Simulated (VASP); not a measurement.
Wanted: the native input for a VASP 6.6.1 run.

```
Task                   : single point
Functional             : PBE
Potentials or basis    : VASP PAW PBE potentials, release 64 (Si, O, Ga_d)
Cutoff                 : 520 eV
k mesh                 : 1 × 1 × 1
Occupations            : fermi-dirac, width 0.05 eV
Spin                   : collinear spin
Starting moments       : [0.0, 0.0, 0.0, 0.0, 0.0, 0.0, 0.0, 0.0, 0.0, 0.0, 0.0, 0.0, 0.0, 0.0, 0.0, 0.0, 0.0, 0.0, 0.0, 0.0, 0.0, 0.0, 0.0, 0.0, 0.23] μB
Dipole correction      : no
Further INCAR settings : ALGO = Normal; EDIFF = 1e-06; NBANDS = 92
```

The structure of GaSi8O16 (a cell with a defect) lies in POSCAR:

```
GaSi8O16
1.0
    7.1200000000      0.0000000000      0.0000000000
    0.0000000000      7.1200000000      0.0000000000
    0.0000000000      0.0000000000      7.1200000000
Si O Ga
8 16 1
Direct
   -0.0560674157     -0.0265449438      0.0445646067
    0.2137780899      0.2962640449      0.1923455056
    0.5230056180      0.4888483146     -0.0242977528
    0.7022752809      0.7200842697      0.3066292135
    0.4716573034      0.0137078652      0.4834129213
    0.8074859551      0.2210955056      0.7422050562
    0.0119241573      0.5340730337      0.5037078652
    0.2598174157      0.8067415730      0.7738623596
    0.0550702247      0.1394101124      0.1696488764
    0.1949578652      0.4769662921      0.3380477528
    0.3240028090      0.3338904494     -0.0235955056
    0.3596769663      0.1917275281      0.3675140449
    0.6247050562      0.5551685393      0.1763483146
    0.5012078652      0.8104073034      0.3949438202
    0.8711797753      0.8218117978      0.1927247191
    0.7946207865      0.6379634831      0.5104494382
    0.6465449438      0.1034971910      0.5939606742
    0.6975140449      0.3721348315      0.8757443820
    0.9787500000      0.3417837079      0.6610814607
    0.8232303371      0.0409971910      0.8660533708
    0.1680337079      0.6813342697      0.6084831461
    0.0889887640      0.8237921348      0.9248314607
    0.3592275281      0.9945505618      0.6884831461
    0.4345786517      0.6634410112      0.8610393258
    0.4258005618      0.4864606742      0.5711095506
```

One way to write it, as run:

INCAR

```
SYSTEM = GaSi8O16
PREC = Accurate
ENCUT = 520
EDIFF = 1E-6
ISMEAR = -1
SIGMA = 0.05
LREAL = .FALSE.
LASPH = .TRUE.
NELM = 200
ALGO = Normal
ISIF = 2
LWAVE = .FALSE.
LCHARG = .FALSE.
ISPIN = 2
MAGMOM = 0 0 0 0 0 0 0 0 0 0 0 0 0 0 0 0 0 0 0 0 0 0 0 0 0.23
LORBIT = 11
GGA = PE
NBANDS = 92
GGA_COMPAT = .FALSE.
```

KPOINTS

```
Automatic mesh
0
G
  1 1 1
  0 0 0
```

Potentials or basis: VASP PAW PBE potentials, release 64 (Si, O, Ga_d).

The run is started by

```console
$ cat potpaw_PBE.64/Si/POTCAR potpaw_PBE.64/O/POTCAR potpaw_PBE.64/Ga_d/POTCAR > POTCAR
$ mpirun -np 1 vasp_gam > vasp.out
```

It gave:

```yaml
Pressure: -0.6 GPa
Largest_force: 4.771 eV/Å
Net_moment: 0.96 μB per cell
Site_moments: Si +0.01, +0.11 (each value once); O +0.01, +0.08, +0.02, +0.00, +0.07 (each value once); Ga +0.05 μB
Valence_electrons_inside_the_program's_atomic_spheres: Si 1.58, 1.52, 1.59, 1.61, 1.45 (each value once); O 5.21, 5.13, 5.05, 5.11, 5.22, 5.20, 5.24, 5.12, 5.19, 5.15, 5.28 (each value once); Ga 11.45
```

Caveat: the k points lie up to 0.88 Å⁻¹ apart, too coarse for converged energies, forces and pressures.

It took 2.6 min on 1 thread of Intel Xeon 8481C, with other jobs on the host, peak memory 0.5 GiB.
